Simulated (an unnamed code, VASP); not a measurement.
# VI: VASP beside the unnamed code

```
V I
1.0
     3.66715    0.00000    0.00000
     0.00000    3.66715    0.00000
     0.00000    0.00000    3.66715
V I
1 1
Direct
  0.00000 0.00000 0.00000
  0.50000 0.50000 0.50000
```

Alike in both runs: functional r2SCAN; k mesh 6 × 6 × 6; occupations gaussian, width 0.1 eV; collinear spin.

The unnamed code relaxed the structure, and its values are those at the end. VASP's run is a single point on that final structure, the one shown.

|  | VASP | unnamed code |
| --- | --- | --- |
| version | VASP 6.6.1 | unnamed code |
| potentials or method | VASP PAW PBE potentials, release 64 (V_sv, I) | scalar-relativistic, plane waves, PAW |
| plane-wave cutoff (eV) | 520 | 500 |
| valence electrons in the cell | 20 | 30 |

|  | VASP | unnamed code | unnamed code less VASP |
| --- | --- | --- | --- |
| gap on the k mesh at the Fermi level (eV) | none | none | - |
| pressure (GPa) | 0.0 | 0.0 | -0.01 |
| net moment per atom (μB) | 1.98 | 1.98 | -0.001 |
| size of the moment on the site where the two differ most (μB) | 3.20 | 3.44 | +0.231 |

VASP's potentials were made for PBE, not for r2SCAN. Site moments also hang on the region over which each program counts them. A gap of «none» marks a metal or a gap that the smearing closes. With one functional, cell and mesh, what is left measures potentials, basis and numerics. VASP's potentials hold 20 valence electrons a cell and the unnamed code's 30, so a difference there can come from the potentials and not from the codes.

Neither program's run includes spin-orbit coupling.

Time and hardware:

|  | VASP | unnamed code |
| --- | --- | --- |
| wall time | not given | 14 s |
| run on | 1 core | 1 thread |
| processor | virtual AMD Turin | Intel Xeon 6975P-C (Granite Rapids) |
| launch command | `mpirun -np 1 vasp_std > vasp.out` | `dft run input.yaml --threads 1 --pin off --max-ram 2560MiB --backend cpu --events-out ev --progress --plain --runs-dir out` |

Each run was timed once on a host shared with other jobs, which can slow it. The unnamed code's time covers its whole relaxation, of 3 steps. The unnamed code was a development build.
